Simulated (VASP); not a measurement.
# Ga2SiS (Imm2) in VASP: further runs

Ga2SiS is run at these levels: PBE; tasks: single point.

Everything below comes from runs of VASP 6.6.1. Logs are shortened: lines on timing, memory, paths and dates and some standing lists are left out, and cuts for length are marked.

## 1. The cell of the first run

The structure is orthorhombic, space group Imm2 (No. 44). The conventional cell has a = 3.459 Å, b = 6.572 Å, c = 6.678 Å, α = 90.00°, β = 90.00°, γ = 90.00°. Ga (site symmetry m) has 3 S at 2.43 to 2.84 Å and 3 Si at 2.64 to 2.69 Å and 1 Ga at 3.09 Å within 3.2 Å. Si (site symmetry mm2) has 6 Ga at 2.64 to 2.69 Å and 1 S at 3.00 Å and 2 Si at 3.46 Å within 3.5 Å. Within 3.2 Å of S (site symmetry mm2) lie 6 Ga at 2.43 to 2.84 Å and 1 Si at 3.00 Å.

The cell was generated, and may not be a known phase.

## 2. Single point, PBE

File INCAR:

```
SYSTEM = Ga2SiS
  ALGO = Normal
  EDIFF = 1E-6
  ENCUT = 500
  GGA = PE
  GGA_COMPAT = .False.
  ISIF = 2
  ISMEAR = 0
  LASPH = .True.
  LCHARG = .False.
  LREAL = .False.
  LWAVE = .False.
  NBANDS = 26
  NELM = 120
  PREC = Accurate
  SIGMA = 0.15
```

File KPOINTS:

```
k-points
0
Gamma
  4 4 4
  0 0 0
```

File POSCAR:

```
Ga2SiS
1.0
   -1.7293723230      3.2862372547      3.3388764833
    1.7293723230     -3.2862372547      3.3388764833
    1.7293723230      3.2862372547     -3.3388764833
Ga Si S
2 1 1
Direct
    0.8537932619      0.5891371795      0.2646560824
    0.3244810970      0.5891371795      0.7353439176
    0.8862676044      0.8862676044      0.0000000000
    0.3354580267      0.3354580267      0.0000000000
```

Potentials or basis: VASP PAW PBE potentials, release 64 (Ga_d, Si, S).

Started as:

```console
> cat potpaw_PBE.64/Ga_d/POTCAR potpaw_PBE.64/Si/POTCAR potpaw_PBE.64/S/POTCAR > POTCAR
> mpirun -np 1 vasp_std > vasp.out
```

OUTCAR:

```text
SYSTEM = Ga2SiS
   EDIFF = 1E-6
   ENCUT = 500
   GGA = PE
   ISIF = 2
   ISMEAR = 0
   LASPH = .True.
   LREAL = .False.
   NELM = 120
   PREC = Accurate

 ion  position               nearest neighbor table
   1  0.854  0.589  0.265-   4 2.43   3 2.64   3 2.69   3 2.69   4 2.84   4 2.84
   2  0.324  0.589  0.735-   4 2.43   3 2.64   3 2.69   3 2.69   4 2.84   4 2.84
   3  0.886  0.886  0.000-   1 2.64   2 2.64   2 2.69   2 2.69   1 2.69   1 2.69
   4  0.335  0.335  0.000-   1 2.43   2 2.43   2 2.84   1 2.84   1 2.84   2 2.84

  LATTYP: Found a body centered orthorhombic cell.
 ALAT       =     3.4587446460
 B/A-ratio  =     1.9002485532
 C/A-ratio  =     1.9306868966

  Lattice vectors:

 A1 = (  -1.7293723230,   3.2862372547,   3.3388764833)
 A2 = (   1.7293723230,  -3.2862372547,   3.3388764833)
 A3 = (   1.7293723230,   3.2862372547,  -3.3388764833)

Analysis of symmetry for initial positions (statically):
=====================================================================
 Subroutine PRICEL returns:
 Original cell was already a primitive cell.

 Routine SETGRP: Setting up the symmetry group for a
 body centered orthorhombic supercell.

 Subroutine GETGRP returns: Found  4 space group operations
 (whereof  4 operations were pure point group operations)
 out of a pool of  8 trial point group operations.

The static configuration has the point symmetry C_2v.

Analysis of symmetry for dynamics (positions and initial velocities):
=====================================================================
 Subroutine PRICEL returns:
 Original cell was already a primitive cell.

 Routine SETGRP: Setting up the symmetry group for a
 body centered orthorhombic supercell.

 Subroutine GETGRP returns: Found  4 space group operations
 (whereof  4 operations were pure point group operations)
 out of a pool of  8 trial point group operations.

The dynamic configuration has the point symmetry C_2v.

 Subroutine INISYM returns: Found  4 space group operations
 (whereof  4 operations are pure point group operations),
 and found     1 'primitive' translations

----------------------------------------------------------------------------------------

                                     Primitive cell

  volume of cell :      75.9010

  direct lattice vectors                    reciprocal lattice vectors
    -1.729372323  3.286237255  3.338876483     0.000000000  0.152149696  0.149750972
     1.729372323 -3.286237255  3.338876483     0.289122240  0.000000000  0.149750972
     1.729372323  3.286237255 -3.338876483     0.289122240  0.152149696  0.000000000

  length of vectors
     4.993814183  4.993814183  4.993814183     0.213482748  0.325602554  0.326712718

  position of ions in fractional coordinates (direct lattice)
     0.853793262  0.589137179  0.264656082
     0.324481097  0.589137179  0.735343918
     0.886267604  0.886267604  0.000000000
     0.335458027  0.335458027  0.000000000

  ion indices of the primitive-cell ions
   primitive index   ion index
                 1           1
                 2           2
                 3           3
                 4           4

----------------------------------------------------------------------------------------

 KPOINTS: k-points

Automatic generation of k-mesh.
 Grid dimensions read from file:
 generate k-points for:    4    4    4

 Generating k-lattice:

  Cartesian coordinates                     Fractional coordinates (reciprocal lattice)
     0.000000000  0.038037424  0.037437743     0.250000000  0.000000000  0.000000000
     0.072280560  0.000000000  0.037437743     0.000000000  0.250000000  0.000000000
     0.072280560  0.038037424  0.000000000     0.000000000  0.000000000  0.250000000

  Length of vectors
     0.053370687  0.081400639  0.081678179

  Shift w.r.t. Gamma in fractional coordinates (k-lattice)
     0.000000000  0.000000000  0.000000000

 Subroutine IBZKPT returns following result:
 ===========================================

 Found     18 irreducible k-points:

 Following reciprocal coordinates:
            Coordinates               Weight
  0.000000  0.000000  0.000000      1.000000
  0.250000  0.000000  0.000000      4.000000
  0.500000  0.000000  0.000000      2.000000
 -0.000000  0.250000  0.000000      4.000000
  0.250000  0.250000  0.000000      8.000000
  0.500000  0.250000 -0.000000      8.000000
[... 10 lines left out ...]
 -0.250000 -0.250000  0.250000      2.000000
  0.500000  0.500000  0.500000      1.000000
   k-points           NKPTS =     18   k-points in BZ     NKDIM =     18   number of bands    NBANDS=     26
   number of dos      NEDOS =    301   number of ions     NIONS =      4
   total plane-waves  NPLWV =  46656
   dimension x,y,z NGX =    36 NGY =   36 NGZ =   36
   dimension x,y,z NGXF=    72 NGYF=   72 NGZF=   72
   ions per type =               2   1   1
   NGX,Y,Z   is equivalent  to a cutoff of  11.98, 11.98, 11.98 a.u.
   NGXF,Y,Z  is equivalent  to a cutoff of  23.97, 23.97, 23.97 a.u.
 SYSTEM =  Ga2SiS
   PREC   = accura    normal or accurate (medium, high low for compatibility)
   ISTART =      0    job   : 0-new  1-cont  2-samecut
   ICHARG =      2    charge: 1-file 2-atom 10-const
   ISPIN  =      1    spin polarized calculation?
   LNONCOLLINEAR =      F non collinear calculations
   LSORBIT =      F    spin-orbit coupling
   LASPH  =      T    aspherical Exc in radial PAW
   ENCUT  =  500.0 eV  36.75 Ry    6.06 a.u.   9.10  9.10  9.10*2*pi/ulx,y,z
   NELM   =    120;   NELMIN=  2; NELMDL= -5     # of ELM steps
   EDIFF  = 0.1E-05   stopping-criterion for ELM
   LREAL  =      F    real-space projection
   EDIFFG = 0.1E-04   stopping-criterion for IOM
   NSW    =      0    number of steps for IOM
   IBRION =     -1    ionic relax: 0-MD 1-quasi-New 2-CG
   NFREE  =      0    steps in history (QN), initial steepest desc. (CG)
   ISIF   =      2    stress and relaxation
   ISYM   =      2    0-nonsym 1-usesym 2-fastsym
   POTIM  = 0.5000    time-step for ionic-motion
   TEBEG  =    0.0;   TEEND  =   0.0 temperature during run
   PSTRESS=    0.0 pullay stress
   NELECT =      36.0000    total number of electrons
   NUPDOWN=      -1.0000    fix difference up-down
   EMIN   =  10.00;   EMAX   =-10.00  energy-range for DOS
   EFERMI =   0.00;   METHOD = LEGACY
   ISMEAR =     0;   SIGMA  =   0.15  broadening in eV -4-tet -1-fermi 0-gaus
   EFERMI_NEDOS =   21; number of points for ismear=-14 and -15
   IALGO  =     38    algorithm
   IMIX   =      4    mixing-type and parameters
     AMIX     =   0.40;   BMIX     =  1.00
     AMIX_MAG =   1.60;   BMIX_MAG =  1.00
  volume/ion in A,a.u.               =      18.98       128.05
  Fermi-wavevector in a.u.,A,eV,Ry     =   1.276712  2.412637 22.177422  1.629995
  Thomas-Fermi vector in A             =   2.409353
   LORBIT       =      0    0 simple, 1 ext, 2 COOP (PROOUT), +10 PAW based schemes
   GGA     = PE    functional components
   LHFCALC =     F    Hartree Fock is set to
   AEXX    =    0.0000 exact exchange contribution
   IVDW    =     0    specifies the selected vdW correction
   LEPSILON=     F    determine dielectric tensor
   LRPA    =     F    only Hartree local field effects (RPA)
 non-spin polarized calculation
 Gauss-broadening in eV      SIGMA  =   0.15
  energy-cutoff  :      500.00
  volume of cell :       75.90
 maximum number of plane-waves:      1950
   NGX = 19   NGY = 19   NGZ = 19

 number of electron      36.0000019 magnetization

 Free energy of the ion-electron system (eV)
  ---------------------------------------------------
  ext. energy  EPLUGINS =         0.00000000
  ---------------------------------------------------
  free energy    TOTEN  =       -14.91804913 eV

  energy without entropy =      -14.91019351  energy(sigma->0) =      -14.91412132

 E-fermi :   5.5339     XC(G=0): -10.4109

 val. band max:        5.3414388377   @ k =  -0.2500   0.5000   0.2500
 cond. band min:       5.5640532049   @ k =   0.0000   0.0000   0.0000
 fundamental gap:      0.2226143672
 Fermi energy:         5.5339090416

 k-point     1 :       0.0000    0.0000    0.0000
  band No.  band energies     occupation
      1      -9.4727      2.00000
      2      -9.2577      2.00000
      3      -9.2250      2.00000
      4      -9.2034      2.00000
      5      -9.1938      2.00000
      6      -9.1832      2.00000
[... 18 lines left out ...]
     25      11.4551      0.00000
     26      13.2563      0.00000

 k-point     2 :       0.2500    0.0000    0.0000
  band No.  band energies     occupation
      1      -9.4204      2.00000
      2      -9.2421      2.00000
      3      -9.2305      2.00000
      4      -9.1964      2.00000
      5      -9.1865      2.00000
      6      -9.1761      2.00000
[... 18 lines left out ...]
     25      11.7916      0.00000
     26      13.2191      0.00000

 k-point     3 :       0.5000    0.0000    0.0000
  band No.  band energies     occupation
      1      -9.3576      2.00000
      2      -9.2455      2.00000
      3      -9.2078      2.00000
      4      -9.2001      2.00000
      5      -9.1869      2.00000
      6      -9.1685      2.00000
[... 18 lines left out ...]
     25      12.7861      0.00000
     26      13.0699      0.00000

 k-point     4 :      -0.0000    0.2500    0.0000
  band No.  band energies     occupation
      1      -9.4158      2.00000
      2      -9.2419      2.00000
      3      -9.2307      2.00000
      4      -9.2040      2.00000
      5      -9.1945      2.00000
      6      -9.1668      2.00000
[... 18 lines left out ...]
     25      13.2846      0.00000
     26      14.6170      0.00000

 k-point     5 :       0.2500    0.2500    0.0000
  band No.  band energies     occupation
      1      -9.3678      2.00000
      2      -9.2297      2.00000
      3      -9.2146      2.00000
      4      -9.2058      2.00000
      5      -9.1981      2.00000
      6      -9.1794      2.00000
[... 18 lines left out ...]
     25      12.5824      0.00000
     26      13.8994      0.00000

 k-point     6 :       0.5000    0.2500   -0.0000
  band No.  band energies     occupation
      1      -9.3494      2.00000
      2      -9.2310      2.00000
      3      -9.2101      2.00000
      4      -9.1949      2.00000
      5      -9.1917      2.00000
      6      -9.1808      2.00000
[... 253 lines left out ...]
 k-point    15 :       0.2500   -0.2500    0.2500
  band No.  band energies     occupation
      1      -9.3628      2.00000
      2      -9.2479      2.00000
      3      -9.2143      2.00000
      4      -9.1873      2.00000
      5      -9.1816      2.00000
      6      -9.1770      2.00000
[... 18 lines left out ...]
     25      12.7662      0.00000
     26      13.2678      0.00000

 k-point    16 :       0.5000   -0.2500    0.2500
  band No.  band energies     occupation
      1      -9.3367      2.00000
      2      -9.2338      2.00000
      3      -9.2139      2.00000
      4      -9.1909      2.00000
      5      -9.1846      2.00000
      6      -9.1750      2.00000
[... 18 lines left out ...]
     25      12.5836      0.00000
     26      13.3417      0.00000

 k-point    17 :      -0.2500   -0.2500    0.2500
  band No.  band energies     occupation
      1      -9.3916      2.00000
      2      -9.2466      2.00000
      3      -9.2203      2.00000
      4      -9.1987      2.00000
      5      -9.1865      2.00000
      6      -9.1644      2.00000
[... 18 lines left out ...]
     25      12.6596      0.00000
     26      13.0221      0.00000

 k-point    18 :       0.5000    0.5000    0.5000
  band No.  band energies     occupation
      1      -9.3254      2.00000
      2      -9.2169      2.00000
      3      -9.2159      2.00000
      4      -9.1940      2.00000
      5      -9.1808      2.00000
      6      -9.1710      2.00000
[... 18 lines left out ...]
     25      12.1415      0.00000
     26      12.2936      0.00000

------------------------ aborting loop because EDIFF is reached ----------------------------------------

  FORCE on cell =-STRESS in cart. coord.  units (eV):
  Direction    XX          YY          ZZ          XY          YZ          ZX
  --------------------------------------------------------------------------------------
  -------------------------------------------------------------------------------------
  Total       -0.0122431      0.0065798      0.1444940      0.0000000      0.0000000      0.0000000
  in kB       -0.2584364      0.1388910      3.0500903      0.0000000      0.0000000      0.0000000
  external PRESSURE =       0.9768483 kB  Pullay stress =       0.0000000 kB

 VOLUME and BASIS-vectors are now :
 -----------------------------------------------------------------------------
  energy-cutoff  :      500.00
  volume of cell :       75.90
      direct lattice vectors                 reciprocal lattice vectors
    -1.729372323  3.286237255  3.338876483     0.000000000  0.152149696  0.149750972
     1.729372323 -3.286237255  3.338876483     0.289122240  0.000000000  0.149750972
     1.729372323  3.286237255 -3.338876483     0.289122240  0.152149696  0.000000000

 POSITION                                       TOTAL-FORCE (eV/Angst)
 -----------------------------------------------------------------------------------
     -0.00000      1.73945      3.93411        -0.000000     -0.009707      0.021233
      1.72937      1.54679      0.59524        -0.000000      0.009707      0.021233
      0.00000      0.00000      5.91828        -0.000000      0.000000     -0.010646
      0.00000      0.00000      2.24011         0.000000      0.000000     -0.031821
 -----------------------------------------------------------------------------------
    total drift:                                0.000004      0.000006      0.000887

  FREE ENERGIE OF THE ION-ELECTRON SYSTEM (eV)
  ---------------------------------------------------
  free  energy   TOTEN  =       -14.9180491306 eV

  energy  without entropy=      -14.9101935136  energy(sigma->0) =      -14.91412132
```

Wall time 30 s (1 thread of Intel Xeon 8481C, shared host); peak memory 0.21 GiB.

Results:

- Free energy: -14.9180 eV
- Pressure: 0.1 GPa
- Largest force: 0.032 eV/Å
- Band gap on the k mesh: zero (bands 18 and 19 overlap by 3.18 eV)

Forces in eV/Å, atoms in the order of the input:
```
Ga   0.000 -0.010  0.021
Ga   0.000  0.010  0.021
Si   0.000  0.000 -0.011
S    0.000  0.000 -0.032
```

Stress tensor (GPa, compression positive):
```
-0.03  0.00  0.00
 0.00  0.01  0.00
 0.00  0.00  0.31
```

Caveat: the k points lie up to 0.51 Å⁻¹ apart, too coarse for converged energies and pressures of a metal.

## 3. Single point, PBE

This run uses another cell than the first one, of 21.55 Å³/atom.

File INCAR:

```
  PREC = Accurate
  ENCUT = 500
  EDIFF = 1E-6
  ISMEAR = 0
  SIGMA = 0.15
  LREAL = F
  LASPH = T
  NELM = 120
  ALGO = Normal
  ISIF = 2
  LWAVE = F
  LCHARG = T
  GGA = PE
  LELF = T
  LVHAR = T
  NBANDS = 26
  GGA_COMPAT = F
```

File KPOINTS:

```
Automatic mesh
0
Gamma
  4 4 4
```

File POSCAR:

```
Ga2SiS
1.0
   -3.6889363127      2.1310941093      2.7405960260
    3.6889363127     -2.1310941093      2.7405960260
    3.6889363127      2.1310941093     -2.7405960260
Ga Si S
2 1 1
Direct
    0.9431151979      0.2319428030      0.2888276051
    0.9431151979      0.6542875928      0.7111723949
    0.5927883403      0.5927883403      0.0000000000
    0.1700630838      0.1700630838      0.0000000000
```

Potentials or basis: VASP PAW PBE potentials, release 64 (Ga_d, Si, S).

Started as:

```console
> cat potpaw_PBE.64/Ga_d/POTCAR potpaw_PBE.64/Si/POTCAR potpaw_PBE.64/S/POTCAR > POTCAR
> mpirun -np 1 vasp_std > vasp.out
```

OUTCAR:

```text
PREC = Accurate
   ENCUT = 500
   EDIFF = 1E-6
   ISMEAR = 0
   LREAL = F
   LASPH = T
   NELM = 120
   ISIF = 2
   GGA = PE

 ion  position               nearest neighbor table
   1  0.943  0.232  0.289-   4 2.47   3 2.76   3 2.76   3 2.87
   2  0.943  0.654  0.711-   4 2.47   3 2.76   3 2.76   3 2.87
   3  0.593  0.593  0.000-   4 2.32   2 2.76   1 2.76   1 2.76   2 2.76   2 2.87   1 2.87
   4  0.170  0.170  0.000-   3 2.32   2 2.47   1 2.47

[... 714 lines left out ...]
  FORCE on cell =-STRESS in cart. coord.  units (eV):
  Direction    XX          YY          ZZ          XY          YZ          ZX
  --------------------------------------------------------------------------------------
  -------------------------------------------------------------------------------------
  Total       -0.2048502      0.0137880      0.1249165      0.0000000      0.0000000      0.0000000
  in kB       -3.8083609      0.2563326      2.3223166      0.0000000      0.0000000      0.0000000
  external PRESSURE =      -0.4099039 kB  Pullay stress =       0.0000000 kB

 VOLUME and BASIS-vectors are now :
 -----------------------------------------------------------------------------
  energy-cutoff  :      500.00
  volume of cell :       86.18
      direct lattice vectors                 reciprocal lattice vectors
    -3.688936313  2.131094109  2.740596026     0.000000000  0.234621267  0.182442066
     3.688936313 -2.131094109  2.740596026     0.135540426  0.000000000  0.182442066
     3.688936313  2.131094109 -2.740596026     0.135540426  0.234621267  0.000000000

 POSITION                                       TOTAL-FORCE (eV/Angst)
 -----------------------------------------------------------------------------------
     -1.55800      2.13109      2.42880        -0.008761     -0.000000      0.003734
      1.55800      2.13109      2.42880         0.008761      0.000000      0.003734
      0.00000      0.00000      3.24919         0.000000      0.000000     -0.090291
      0.00000      0.00000      0.93215        -0.000000     -0.000000      0.082822
 -----------------------------------------------------------------------------------
    total drift:                               -0.000000     -0.000000      0.000300

  FREE ENERGIE OF THE ION-ELECTRON SYSTEM (eV)
  ---------------------------------------------------
  free  energy   TOTEN  =       -14.8759802530 eV

  energy  without entropy=      -14.8638550590  energy(sigma->0) =      -14.86991766
```

Run time: 45 s. Hardware: 1 thread of Intel Xeon 8481C, shared host; peak memory 0.25 GiB.

What came out:

- Free energy: -14.8760 eV
- Pressure: 0.0 GPa
- Largest force: 0.090 eV/Å
- Band gap on the k mesh: zero (bands 18 and 19 overlap by 0.80 eV)

Forces on the atoms (eV/Å):
```
Ga  -0.009  0.000  0.004
Ga   0.009  0.000  0.004
Si   0.000  0.000 -0.090
S    0.000  0.000  0.083
```

Stress tensor (GPa, compression positive):
```
-0.38  0.00  0.00
 0.00  0.03  0.00
 0.00  0.00  0.23
```

Caveat: the k points lie up to 0.43 Å⁻¹ apart, too coarse for converged energies and pressures of a metal.

(Continued in part 2 of 2.)

The gap in the log of VASP goes by the Fermi energy; the results here count the filled bands.